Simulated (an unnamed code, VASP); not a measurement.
AlN in VASP and in the unnamed code

```
Al N
1.0
     3.08200    0.00000    0.00000
    -1.54100    2.66909    0.00000
     0.00000    0.00000   28.00000
Al N
1 1
Cartesian
  0.0000 1.7794 14.2145
  1.5410 0.8897 13.7855
```

Alike in both runs: task single point; functional PBE; k mesh 9 × 9 × 1; occupations gaussian, width 0.02 eV; no spin polarisation.

|  | VASP | unnamed code |
| --- | --- | --- |
| version | VASP 6.6.1 | unnamed code |
| potentials or method | VASP PAW PBE potentials, release 64 (Al, N), cutoff 520 eV | scalar-relativistic, plane waves, PAW |
| valence electrons in the cell | 8 | 8 |

VASP gave:

```
gap on the k mesh at the Fermi level (eV) : 1.99
least direct gap on the mesh (eV)         : 2.20
rms of the force components (eV/Å)        : 1.393
```

Which values does the unnamed code return?

gap on the k mesh at the Fermi level (eV): 1.99; least direct gap on the mesh (eV): 2.20; rms of the force components (eV/Å): 1.385.

Atom by atom the forces differ by 0.008 eV/Å (rms over components). With one functional, cell and mesh, what is left measures potentials, basis and numerics.

Run times:

- unnamed code: 3.6 s of wall time on 1 thread of an Arm Neoverse V2, started by `dft run input.yaml --threads 1 --pin off --max-ram 3072MiB --backend cpu --events-out ev --progress --plain --runs-dir out`.

Each run was timed once on a shared host, so it is rough. A time includes anything else that the run computed. The unnamed code was a development build. These times show the scale of the cost.
